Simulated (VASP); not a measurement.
Set up this calculation in VASP 6.6.1, as the native input.

| Property | Result |
| --- | --- |
| Task | relaxation of cell and atoms |
| Functional | PBE |
| Potentials or basis | VASP PAW PBE potentials, release 64 (Os, Br) |
| Cutoff | 600 eV |
| k mesh | 4 × 4 × 4 |
| Occupations | gaussian, width 0.1 eV |
| Spin | no spin polarisation |
| Dipole correction | no |
| Further INCAR settings | ALGO = Fast; EDIFF = 1e-06; IBRION = 2; EDIFFG = -0.04; NSW = 90; ISIF = 3 |

The structure of Os3Br lies in POSCAR:

```
Os3Br
1.0
    4.0819265510      0.0000000000      0.0000000000
    0.0000000000      4.0819265510      0.0000000000
    0.0000000000      0.0000000000      4.0819265510
Os Br
3 1
Direct
    0.0000000000      0.5000000000      0.5000000000
    0.5000000000      0.0000000000      0.5000000000
    0.5000000000      0.5000000000      0.0000000000
    0.0000000000      0.0000000000      0.0000000000
```

The input as run:

INCAR

```
PREC     = Accurate       # precision mode
ENCUT    = 600            # plane-wave cutoff, eV
EDIFF    = 1E-6           # SCF threshold, eV
ISMEAR   = 0              # smearing method
SIGMA    = 0.1            # smearing width, eV
LREAL    = False          # projectors in reciprocal space
LASPH    = True           # aspherical terms in the spheres
NELM     = 60             # most SCF steps
ALGO     = Fast           # electronic algorithm
ISIF     = 3              # what is computed and relaxed
LWAVE    = False          # write WAVECAR
LCHARG   = False          # write CHGCAR
GGA      = PE             # functional
IBRION   = 2              # ionic algorithm
NSW      = 90             # ionic steps
EDIFFG   = -0.04          # ionic threshold
```

KPOINTS

```
regular mesh
0
Gamma
  4 4 4
```

Potentials or basis: VASP PAW PBE potentials, release 64 (Os, Br).

Launch:

```bash
$ cat potpaw_PBE.64/Os/POTCAR potpaw_PBE.64/Br/POTCAR > POTCAR
$ mpirun -np 1 vasp_std > vasp.out
```

It gave:

```json
{
  "Relaxed volume": "15.45 Å³/atom",
  "Relaxed cell": "a = 3.954 Å, b = 3.954 Å, c = 3.954 Å, α = 90.00°, β = 90.00°, γ = 90.00°",
  "Space group after relaxing (to 0.1 Å)": "Pm-3m (No. 221)",
  "Energy gained by relaxing": "97.4 meV/atom",
  "Ionic steps": "5",
  "Pressure after relaxing": "0.0 GPa",
  "Band gap on the k mesh": "zero (an odd number of electrons rules out a gap without spin polarisation)"
}
```

Caveat: the k points lie up to 0.40 Å⁻¹ apart in the final cell, too coarse for converged energies and pressures of a metal; spin-orbit coupling is left out, which moves the levels of the heavy elements.

Wall time 2.1 min on 1 thread of Oxide Virtual Turin-like Processor, on a shared host, peak memory 0.18 GiB.
